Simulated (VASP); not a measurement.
Write the native input for VASP 6.6.1 that does the following.

```yaml
Task: single point
Functional: r2SCAN
Potentials_or_basis: VASP PAW PBE potentials, release 64 (Sc_sv, H)
Cutoff: 440 eV
k_mesh: 6 × 6 × 1
Occupations: fermi-dirac, width 0.1 eV
Spin: no spin polarisation
Dipole_correction: yes
Further_INCAR_settings: ALGO = Normal; EDIFF = 1e-06; NBANDS = 14
```

The system is ScH2, a slab with vacuum.

```
Sc H
1.0
    -3.34029    0.00000    0.00000
    -1.67176    2.89571    0.00000
     0.00000    0.00000  -19.05410
Sc H
1 2
Direct
  0.95237 0.95592 0.55390
  0.60586 0.62681 0.51757
  0.94498 0.95590 0.44610
```

One way to write it, as run:

POSCAR

```
ScH2
1.0
   -3.3402900000      0.0000000000      0.0000000000
   -1.6717580000      2.8957070000      0.0000000000
    0.0000000000      0.0000000000    -19.0540987200
Sc H
1 2
Direct
    0.9523680000      0.9559220000      0.5539017500
    0.6058600000      0.6268110000      0.5175711500
    0.9449850000      0.9559030000      0.4460982400
```

INCAR.step1

```
SYSTEM = ScH2
ALGO = Normal
DIPOL = 0.5 0.5 0.506
EDIFF = 1E-5
ENCUT = 440
GGA = PE
GGA_COMPAT = .FALSE.
IDIPOL = 3
ISMEAR = -1
LASPH = .TRUE.
LCHARG = .FALSE.
LDIPOL = .TRUE.
LREAL = .FALSE.
LWAVE = .TRUE.
NBANDS = 14
NELM = 120
NELMDL = -8
PREC = Accurate
SIGMA = 0.1
```

INCAR.step2

```
SYSTEM = ScH2
ALGO = Normal
DIPOL = 0.5 0.5 0.506
EDIFF = 1E-6
ENCUT = 440
GGA_COMPAT = .FALSE.
IDIPOL = 3
ISIF = 2
ISMEAR = -1
ISTART = 1
LASPH = .TRUE.
LCHARG = .FALSE.
LDIPOL = .TRUE.
LMIXTAU = .TRUE.
LREAL = .FALSE.
LWAVE = .FALSE.
METAGGA = R2SCAN
NBANDS = 14
NELM = 120
PREC = Accurate
SIGMA = 0.1
```

KPOINTS

```
k-points
0
G
  6 6 1
  0 0 0
```

Potentials or basis: VASP PAW PBE potentials, release 64 (Sc_sv, H).

Run with:

```sh
$ cat potpaw_PBE.64/Sc_sv/POTCAR potpaw_PBE.64/H/POTCAR > POTCAR
$ cp INCAR.step1 INCAR
$ mpirun -np 1 vasp_std > vasp.out
$ cp INCAR.step2 INCAR
$ mpirun -np 1 vasp_std > vasp.out
```

It gave:

```
Largest force          : 2.077 eV/Å
Band gap on the k mesh : zero (an odd number of electrons rules out a gap without spin polarisation)
```

Caveat: the k points lie up to 0.36 Å⁻¹ apart, too coarse for converged energies and pressures of a metal; the PAW data sets were made with another functional, which shifts forces and pressure a little; an odd number of electrons without spin polarisation forces a metal; a magnetic or distorted state may lie lower.

Run time: 3.9 min on 1 thread of Intel Xeon 8481C, with other jobs on the host, peak memory 0.3 GiB.
